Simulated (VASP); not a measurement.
A run of VASP 6.6.1:

The input INCAR:

```
SYSTEM = Ni
PREC = Accurate
ENCUT = 520
EDIFF = 1E-8
ISMEAR = -1
SIGMA = 0.05
LREAL = .False.
LASPH = .True.
NELM = 150
ALGO = Normal
ISIF = 2
LWAVE = .False.
LCHARG = .False.
ISPIN = 2
MAGMOM = 1.5
LORBIT = 11
LMAXMIX = 4
GGA = PS
LEFG = .True.
NBANDS = 15
```

File KPOINTS:

```
Automatic mesh
0
Gamma
  16 16 16
  0 0 0
```

File POSCAR:

```
Ni
1.0
    2.3292659376      0.0000000000      0.0000000000
    0.0000000000      2.3292659376      0.0000000000
    0.0000000000      0.0000000000      2.3292659376
Ni
1
Direct
    0.0000000000      0.0000000000      0.0000000000
```

Potentials or basis: VASP PAW PBE potentials, release 64 (Ni).

Launch:

```bash
$ cat potpaw_PBE.64/Ni/POTCAR > POTCAR
$ mpirun -np 1 vasp_std > vasp.out
```

Hardware: 1 thread of Intel Xeon 8259CL, on a shared host.

How long does it take, and how much memory?

Run time: 67 s on 1 thread of Intel Xeon 8259CL, on a shared host, peak memory 0.16 GiB. Counts: scf iterations 17, k points 165.
